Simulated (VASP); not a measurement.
GaAs: single point with LDA

The system is GaAs.

```xyz
2
Lattice="0.0000 2.8830 2.8830 2.8830 0.0000 2.8830 2.8830 2.8830 0.0000" Properties=species:S:1:pos:R:3 pbc="T T T"
Ga    0.0000    0.0000    0.0000
As    1.4415    1.4415    1.4415
```

| Item | Value |
| --- | --- |
| Program | VASP 6.6.1 |
| Task | single point |
| Functional | LDA |
| Potentials or basis | VASP PAW LDA potentials, release 64 (Ga_d, As) |
| Cutoff | 500 eV |
| k mesh | 12 × 12 × 12 |
| Occupations | gaussian, width 0.01 eV |
| Spin | no spin polarisation |

| Property | Result |
| --- | --- |
| Pressure | -5.0 GPa |
| Band gap on the k mesh | zero (filled and empty bands touch) |

Levels at points of the mesh, in eV from the Fermi level:
| k point | band 6 | band 7 | band 8 | band 9 | band 10 | band 11 | band 12 | band 13 |
| --- | --- | --- | --- | --- | --- | --- | --- | --- |
| (0.00, 0.00, 0.00) | -12.36 | -0.10 | 0.00 | 0.00 | 0.00 | 3.65 | 3.65 | 3.65 |
| (0.50, 0.00, 0.00) | -10.77 | -6.39 | -1.06 | -1.06 | 0.70 | 4.55 | 4.55 | 7.49 |
| (0.50, 0.50, 0.00) | -10.11 | -6.61 | -2.49 | -2.49 | 1.44 | 1.57 | 9.58 | 9.58 |

Run time: 37 s on 1 thread of Intel Xeon 8481C, on a shared host, peak memory 0.19 GiB.

Caveat: the cell stands under tension; semilocal functionals underestimate gaps, and a narrow one can read as zero.
